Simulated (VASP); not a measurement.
A run of VASP 6.6.1 is set up as follows.

The input INCAR:

```
PREC     = Accurate       # precision mode
ENCUT    = 600            # plane-wave cutoff, eV
EDIFF    = 1E-6           # SCF threshold, eV
ISMEAR   = 0              # smearing method
SIGMA    = 0.05           # smearing width, eV
LREAL    = F              # projectors in reciprocal space
LASPH    = T              # aspherical terms in the spheres
NELM     = 120            # most SCF steps
ALGO     = Normal         # electronic algorithm
ISIF     = 2              # what is computed and relaxed
LWAVE    = F              # write WAVECAR
LCHARG   = T              # write CHGCAR
GGA      = PS             # functional
LELF     = T              # ELF
LVHAR    = T            
NBANDS   = 24             # bands
GGA_COMPAT= F
```

KPOINTS

```
Automatic mesh
0
Gamma
  6 6 6
```

Contents of POSCAR:

```
KMgF3
1.0
    3.9859000000      0.0000000000      0.0000000000
    0.0000000000      3.9859000000      0.0000000000
    0.0000000000      0.0000000000      3.9859000000
K Mg F
1 1 3
Direct
    0.5000000000      0.4623673449      0.4623673449
    0.0000000000      0.0000000000      0.0000000000
    0.5000000000      0.0000000000      0.0000000000
    0.0000000000      0.5000000000      0.0000000000
    0.0000000000      0.0000000000      0.5000000000
```

Potentials or basis: VASP PAW PBE potentials, release 64 (K_sv, Mg, F).

Command:

```bash
$ cat potpaw_PBE.64/K_sv/POTCAR potpaw_PBE.64/Mg/POTCAR potpaw_PBE.64/F/POTCAR > POTCAR
$ mpirun -np 1 vasp_std > vasp.out
```

Task: Estimate the pressure.

Result: 0.4 GPa.

Task: Predict the largest force.

Result: 0.509 eV/Å.

Stress tensor (GPa, compression positive):
```
0.37 0.00 0.00
0.00 0.36 0.50
0.00 0.50 0.36
```

Caveat: the cell differs from its parent crystal (atom 1 (K) moved by (-0.150, -0.150) A along y and z); the PAW data sets were made with another functional, which shifts forces and pressure a little.

Timing: the PBEsol single point behind this (5 atoms in its input) took 87 s of wall time on one MPI rank of Intel Xeon 8481C. The host was shared with other jobs, which can slow a run.
